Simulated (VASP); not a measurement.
A run of VASP 6.6.1 is set up as follows.

Contents of INCAR:

```
  PREC = Accurate
  ENCUT = 500
  EDIFF = 1E-6
  ISMEAR = -1
  SIGMA = 0.02
  LREAL = False
  LASPH = True
  NELM = 200
  ALGO = Normal
  ISIF = 2
  LWAVE = False
  LCHARG = False
  ISPIN = 2
  MAGMOM = 1 1 0 0 0 0
  LORBIT = 11
  LMAXMIX = 4
  LDAU = True
  LDAUTYPE = 2
  LDAUL = 2 -1
  LDAUU = 6.8 0
  LDAUJ = 0 0
  LDAUPRINT = 1
  GGA = PE
  NBANDS = 37
  ISYM = 0
  GGA_COMPAT = False
```

Contents of KPOINTS:

```
Automatic mesh
0
Gamma
  7 4 4
```

POSCAR

```
TiS2
1.0
    3.3970007400      0.0000000000      0.0000000000
   -3.3970007400      5.8837778700      0.0000000000
    0.0000000000      0.0000000000      5.6910000000
Ti S
2 4
Direct
    0.0000000000      0.0000000000      0.0000000000
    0.0000000000      0.5000000000      0.0000000000
    0.3333333300      0.3333333300      0.2500000000
    0.3333333300      0.8333333300      0.2500000000
    0.6666666700      0.1666666700      0.7500000000
    0.6666666700      0.6666666700      0.7500000000
```

Potentials or basis: VASP PAW PBE potentials, release 64 (Ti_sv, S).

The run is started by

```bash
$ cat potpaw_PBE.64/Ti_sv/POTCAR potpaw_PBE.64/S/POTCAR > POTCAR
$ mpirun -np 1 vasp_std > vasp.out
```

(1) Estimate the largest force.

(2) Estimate the band gap on the k mesh.

(3) Predict the net moment.

(4) What does it give for the pressure?

## Answers

(1) 0.398 eV/Å.

(2) 0.64 eV.

(3) 0.00 μB per cell.

(4) 8.1 GPa.

Caveat: the cell stands under pressure; an odd mesh through Γ misses points on the zone boundary, where band edges can lie.

The PBE+U single point behind this (6 atoms in its input) took 8.5 min (wall time) on one MPI rank of Intel Xeon Platinum 8259CL (Skylake/Cascade Lake). The host was shared, so the time is rough.
